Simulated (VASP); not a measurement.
A run of VASP 6.6.1 is set up as follows.

INCAR

```
SYSTEM = InP
ALGO = Normal
DIPOL = 0.5 0.5 0.385
EDIFF = 1E-6
ENCUT = 400
GGA = PE
GGA_COMPAT = .FALSE.
IDIPOL = 3
ISIF = 2
ISMEAR = 0
IVDW = 12
LASPH = .TRUE.
LCHARG = .FALSE.
LDIPOL = .TRUE.
LREAL = .FALSE.
LWAVE = .FALSE.
NBANDS = 26
NELM = 120
NELMDL = -8
PREC = Accurate
SIGMA = 0.05
```

KPOINTS

```
k-points
0
G
  9 9 1
  0 0 0
```

POSCAR

```
InP
1.0
    4.2027845881      0.0000000000      0.0000000000
   -2.1013922941      3.6397182199      0.0000000000
    0.0000000000      0.0000000000     18.5084778349
In P
2 2
Direct
    0.3333333333      0.6666666667      0.2703754983
    0.3333333333      0.6666666667      0.5277839659
    0.6666666667      0.3333333333      0.2431318253
    0.6666666667      0.3333333333      0.5005402929
```

Potentials or basis: VASP PAW PBE potentials, release 64 (In_d, P).

Command:

```sh
$ cat potpaw_PBE.64/In_d/POTCAR potpaw_PBE.64/P/POTCAR > POTCAR
$ mpirun -np 1 vasp_std > vasp.out
```

Problem. What does it give for the dispersion energy per atom?

Solution. -0.165 eV.

Problem. Estimate the largest force.

Solution. 0.048 eV/Å.

Problem. Estimate the band gap on the k mesh.

Solution. 0.17 eV (least direct gap 0.37 eV).

Forces in eV/Å, atoms in the order of the input:
```
In   0.000  0.000  0.045
In   0.000  0.000  0.001
P    0.000  0.000  0.002
P    0.000  0.000 -0.048
```

Caveat: the cell differs from its parent crystal (layers slid over each other); semilocal functionals underestimate gaps, and a narrow one can read as zero; spin-orbit coupling is left out, which moves the levels of the heavy elements.

Timing: the PBE+D3(BJ) single point behind this (4 atoms in its input) took 80 s of wall time on one MPI rank of Intel Xeon (Emerald Rapids). The host was shared with other jobs.
